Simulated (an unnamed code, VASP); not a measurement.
Two plane-wave programs on RbCu

```
Rb Cu
1.0
     4.73941    0.00000    0.00000
    -2.36971    4.10445    0.00000
     0.00000    0.00000    4.46703
Rb Cu
1 1
Direct
  0.33333 0.66667 0.50000
  0.00000 0.00000 0.00000
```

Change from the starting cell: species swapped into the MoP type (P-6m2, No. 187).

Alike in both runs: functional PBE; k mesh 6 × 6 × 6; occupations gaussian, width 0.1 eV; no spin polarisation.

The unnamed code relaxed the structure, and its values are those at the end. VASP's run is a single point on that final structure, the one shown.

|  | VASP | unnamed code |
| --- | --- | --- |
| version | VASP 6.6.1 | unnamed code |
| potentials or method | VASP PAW PBE potentials, release 64 (Rb_sv, Cu) | scalar-relativistic, plane waves, PAW |
| plane-wave cutoff (eV) | 600 | 420 |
| valence electrons in the cell | 20 | 28 |

VASP gave:

| Item | Value |
| --- | --- |
| gap on the k mesh at the Fermi level (eV) | 0.77 |
| least direct gap on the mesh (eV) | 1.12 |
| pressure (GPa) | 0.2 |

Which values does the unnamed code return?

gap on the k mesh at the Fermi level (eV): 0.78; least direct gap on the mesh (eV): 1.11; pressure (GPa): 0.2.

VASP's potentials hold 20 valence electrons a cell and the unnamed code's 28, so a difference there can come from the potentials and not from the codes.

How long it took:

- unnamed code: 44 s of wall time on 1 thread of an Arm Neoverse V1, started by `dft run input.yaml --threads 1 --pin off --max-ram 2560MiB --backend cpu --events-out ev --progress --plain --runs-dir out`.

Each run was timed once on a host shared with other jobs, which can slow it. The unnamed code's time covers its whole relaxation, of 11 steps. The unnamed code was a development build. These times show the scale of the cost.
